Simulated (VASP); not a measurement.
## Ag3SnSe: single point with PBE

Ag3SnSe:

```
CELL_PARAMETERS angstrom
4.87274 0.00000 0.00000
0.00000 4.87274 0.00000
0.00000 0.00000 4.87274
ATOMIC_POSITIONS crystal
Ag 0.50000 0.00000 0.00000
Ag 0.00000 0.50000 0.00000
Ag 0.00000 0.00000 0.50000
Sn 0.00000 0.00000 0.00000
Se 0.50000 0.50000 0.50000
```

The cell was generated, and may not be a known phase.

| Item | Value |
| --- | --- |
| Program | VASP 6.6.1 |
| Task | single point |
| Functional | PBE |
| Potentials or basis | VASP PAW PBE potentials, release 64 (Ag, Sn_d, Se) |
| Cutoff | 500 eV |
| k mesh | 4 × 4 × 4 |
| Occupations | gaussian, width 0.1 eV |
| Spin | collinear spin |
| Starting moments | [1.0, 1.0, 1.0, 0.0, 0.0] μB |
| Dipole correction | no |
| Further INCAR settings | ALGO = Normal; EDIFF = 1e-06; NBANDS = 38 |

| Quantity | Value |
| --- | --- |
| Pressure | 13.8 GPa |
| Net moment | 0.00 μB per cell |
| Valence electrons inside the program's atomic spheres | Ag 9.94; Sn 12.82; Se 3.62 |

Levels at points of the mesh, in eV from the Fermi level:
Spin up:
| k point | band 23 | band 24 | band 25 | band 26 | band 27 | band 28 | band 29 | band 30 | band 31 | band 32 |
| --- | --- | --- | --- | --- | --- | --- | --- | --- | --- | --- |
| (0.00, 0.00, 0.00) | -2.46 | -2.46 | -2.46 | -0.03 | -0.03 | -0.03 | 1.98 | 1.98 | 4.55 | 7.17 |
| (0.50, 0.00, 0.00) | -2.69 | -1.03 | -1.03 | -0.64 | -0.32 | -0.32 | 2.58 | 4.38 | 4.89 | 6.38 |
| (0.50, 0.50, 0.00) | -3.05 | -3.05 | -0.62 | 0.67 | 0.67 | 0.86 | 1.68 | 2.61 | 4.61 | 4.61 |
| (0.50, 0.50, 0.50) | -2.53 | -2.53 | -2.53 | -1.04 | -1.04 | -1.04 | 4.58 | 4.58 | 4.58 | 9.89 |
Spin down:
```csv
k point,band 24,band 25,band 26,band 27,band 28,band 29,band 30,band 31
"(0.00, 0.00, 0.00)",-2.46,-2.46,-0.03,-0.03,-0.03,1.98,1.98,4.55
"(0.50, 0.00, 0.00)",-1.03,-1.03,-0.64,-0.32,-0.32,2.58,4.38,4.89
"(0.50, 0.50, 0.00)",-3.05,-0.62,0.67,0.67,0.86,1.69,2.61,4.61
"(0.50, 0.50, 0.50)",-2.53,-2.53,-1.04,-1.04,-1.04,4.58,4.58,4.58
```

Wall time 70 s on 1 thread of Intel(R) Xeon(R) Processor (Emerald Rapids), with other jobs on the host, peak memory 0.27 GiB.

Caveat: the cell stands under pressure; spin-orbit coupling is left out, which moves the levels of the heavy elements.
